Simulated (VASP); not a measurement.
Input of a VASP 6.6.1 run:

Contents of INCAR:

```
SYSTEM = TlTe3
PREC = Accurate
ENCUT = 500
EDIFF = 1E-6
ISMEAR = 0
SIGMA = 0.1
LREAL = .False.
LASPH = .True.
NELM = 120
ALGO = Normal
ISIF = 2
LWAVE = .False.
LCHARG = .False.
GGA = PE
NBANDS = 24
GGA_COMPAT = .False.
```

The input KPOINTS:

```
regular mesh
0
Gamma
  10 10 10
  0 0 0
```

Contents of POSCAR:

```
TlTe3
1.0
    0.0000000000      3.9107442954      3.9107442954
    3.9107442954      0.0000000000      3.9107442954
    3.9107442954      3.9107442954      0.0000000000
Tl Te
1 3
Direct
    0.0000000000      0.0000000000      0.0000000000
    0.5000000000      0.5000000000      0.5000000000
    0.2500000000      0.2500000000      0.2500000000
    0.7500000000      0.7500000000      0.7500000000
```

Potentials or basis: VASP PAW PBE potentials, release 64 (Tl_d, Te).

Launch:

```console
$ cat potpaw_PBE.64/Tl_d/POTCAR potpaw_PBE.64/Te/POTCAR > POTCAR
$ mpirun -np 1 vasp_std > vasp.out
```

Problem. Estimate the pressure.

Solution. 0.0 GPa.

Problem. What does it give for the band gap on the k mesh?

Solution. Zero (an odd number of electrons rules out a gap without spin polarisation).

Caveat: spin-orbit coupling is left out, which moves the levels of the heavy elements; an odd number of electrons without spin polarisation forces a metal; a magnetic or distorted state may lie lower.

Cost: the PBE single point behind this (4 atoms in its input) took 1.7 min on one MPI rank of Intel Xeon (Emerald Rapids). The host was shared, so the time is rough.
